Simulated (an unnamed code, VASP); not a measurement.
**YbP: VASP beside the unnamed code**

POSCAR

```
YbP
1.0
    0.0000000000      2.6978420900      2.6978420900
    2.6978420900      0.0000000000      2.6978420900
    2.6978420900      2.6978420900      0.0000000000
Yb P
1 1
Direct
    0.0000000000      0.0000000000      0.0000000000
    0.5000000000      0.5000000000      0.5000000000
```

File INCAR.step1:

```
ALGO = Normal
EDIFF = 1E-5
ENCUT = 800
GGA = PE
GGA_COMPAT = False
ISMEAR = -1
LASPH = True
LCHARG = False
LMAXMIX = 6
LREAL = False
LWAVE = True
NBANDS = 22
NELM = 200
PREC = Accurate
SIGMA = 0.1
```

The input INCAR.step2:

```
ALGO = Normal
EDIFF = 1E-6
ENCUT = 800
GGA_COMPAT = False
ISIF = 2
ISMEAR = -1
ISTART = 1
LASPH = True
LCHARG = False
LMAXMIX = 6
LMIXTAU = True
LREAL = False
LWAVE = False
METAGGA = R2SCAN
NBANDS = 22
NELM = 200
PREC = Accurate
SIGMA = 0.1
```

Contents of KPOINTS:

```
k-points
0
Gamma
  8 8 8
```

Input for the unnamed code:

```yaml
crystal:
  lattice:
    - [0.0, 2.69784209, 2.69784209]
    - [2.69784209, 0.0, 2.69784209]
    - [2.69784209, 2.69784209, 0.0]
  atoms:
    - { symbol: Yb, position: [0.0, 0.0, 0.0] }
    - { symbol: P, position: [0.5, 0.5, 0.5] }
kpoints:
  mp_grid: { grid: [8, 8, 8], shift: [0, 0, 0] }
  band_path:
    path:
      - [0.0, 0.0, 0.0]
      - [0.5, 0.0, 0.5]
      - [0.625, 0.25, 0.625]
      - [0.375, 0.375, 0.75]
      - [0.0, 0.0, 0.0]
      - [0.5, 0.5, 0.5]
      - [0.5, 0.25, 0.75]
      - [0.5, 0.0, 0.5]
    npoints: 8
magnetization:
  spin_polarized: false
scf:
  occupations: { method: fermi_dirac }
  lower_state_search: "off"
  max_iter: 200
hamiltonian:
  pseudopotentials: { kind: paw }
  xc: r2scan
basis:
  ecutwfc: 500
  fft_grid_basis: typed
output:
  forces: true
  stress: true
  eigenvalues: true
  bader: true
  populations: true
  elf: true
  write_potential: true
  volumetric_format: npy
  dos:
    e_range: [-12, 8]
    de: 0.05
    projected: { site_lists: { P: [P], Yb: [Yb] } }
checkpoint:
  read: saved_state
```

Alike in both runs: task single point; functional r2SCAN; k mesh 8 × 8 × 8; no spin polarisation.

```csv
,VASP,unnamed code
version,VASP 6.6.1,unnamed code
potentials or method,"VASP PAW PBE potentials, release 64 (Yb, P)",PAW plane waves
plane-wave cutoff (eV),800,500
occupations,"fermi-dirac, width 0.1 eV",fermi-dirac
valence electrons in the cell,29,29
```

|  | VASP | unnamed code | unnamed code less VASP |
| --- | --- | --- | --- |
| pressure (GPa) | 10.5 | 10.3 | -0.28 |

VASP's potentials were made for PBE, not for r2SCAN.

Neither program's run includes spin-orbit coupling.
